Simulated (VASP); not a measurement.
TcPt, 2 atoms in the cell. The structure is hexagonal, space group P-6m2 (No. 187). The conventional cell has a = 2.819 Å, b = 2.819 Å, c = 4.545 Å, α = 90.00°, β = 90.00°, γ = 120.00°. Tc (site symmetry -6m2) has 6 Pt at 2.80 Å and 6 Tc at 2.82 Å within 3.7 Å. Within 3.7 Å of Pt (site symmetry -6m2) lie 6 Tc at 2.80 Å and 6 Pt at 2.82 Å. 

| Quantity | Value |
| --- | --- |
| Program | VASP 6.6.1 |
| Task | single point |
| Functional | r2SCAN |
| Potentials or basis | VASP PAW PBE potentials, release 64 (Tc_pv, Pt) |
| Cutoff | 520 eV |
| k mesh | 12 × 12 × 7 |
| Occupations | methfessel-paxton, width 0.1 eV |
| Spin | no spin polarisation |
| Dipole correction | no |
| Further INCAR settings | ALGO = Normal; EDIFF = 1e-07; NBANDS = 18 |

Potentials or basis: VASP PAW PBE potentials, release 64 (Tc_pv, Pt).

Run with:

```sh
$ cat potpaw_PBE.64/Tc_pv/POTCAR potpaw_PBE.64/Pt/POTCAR > POTCAR
$ cp INCAR.step1 INCAR
$ mpirun -np 1 vasp_std > vasp.out
$ cp INCAR.step2 INCAR
$ mpirun -np 1 vasp_std > vasp.out
```

Hardware: 1 thread of Intel Xeon 8481C (shared host).

Q: Estimate the wall time of this run.

A: Run time: 62 s on 1 thread of Intel Xeon 8481C (shared host), peak memory 0.2 GiB. Counts: k points 76.
